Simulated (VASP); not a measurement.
A run of VASP 6.6.1:

Contents of INCAR:

```
PREC     = Accurate       # precision mode
ENCUT    = 520            # plane-wave cutoff, eV
EDIFF    = 1E-6           # SCF threshold, eV
ISMEAR   = 0              # smearing method
SIGMA    = 0.1            # smearing width, eV
LREAL    = False          # projectors in reciprocal space
LASPH    = True           # aspherical terms in the spheres
NELM     = 100            # most SCF steps
ALGO     = Normal         # electronic algorithm
ISIF     = 2              # what is computed and relaxed
LWAVE    = False          # write WAVECAR
LCHARG   = False          # write CHGCAR
GGA      = PE             # functional
NBANDS   = 14             # bands
```

The input KPOINTS:

```
Automatic mesh
0
Gamma
  16 16 16
```

The input POSCAR:

```
SrB
1.0
    3.5009823588      0.0000000000      0.0000000000
    0.0000000000      3.5009823588      0.0000000000
    0.0000000000      0.0000000000      3.5009823588
Sr B
1 1
Direct
    0.5000000000      0.5000000000      0.5000000000
    0.0000000000      0.0000000000      0.0000000000
```

Potentials or basis: VASP PAW PBE potentials, release 64 (Sr_sv, B).

Run with:

```bash
$ cat potpaw_PBE.64/Sr_sv/POTCAR potpaw_PBE.64/B/POTCAR > POTCAR
$ mpirun -np 1 vasp_std > vasp.out
```

Hardware: 1 thread of Intel(R) Xeon(R) 6975P-C (Granite Rapids), with other jobs on the host.

Problem. Estimate the wall time of this run.

Solution. Run time: 34 s on 1 thread of Intel(R) Xeon(R) 6975P-C (Granite Rapids) (shared host), peak memory 0.23 GiB. Counts: scf iterations 11, k points 165.
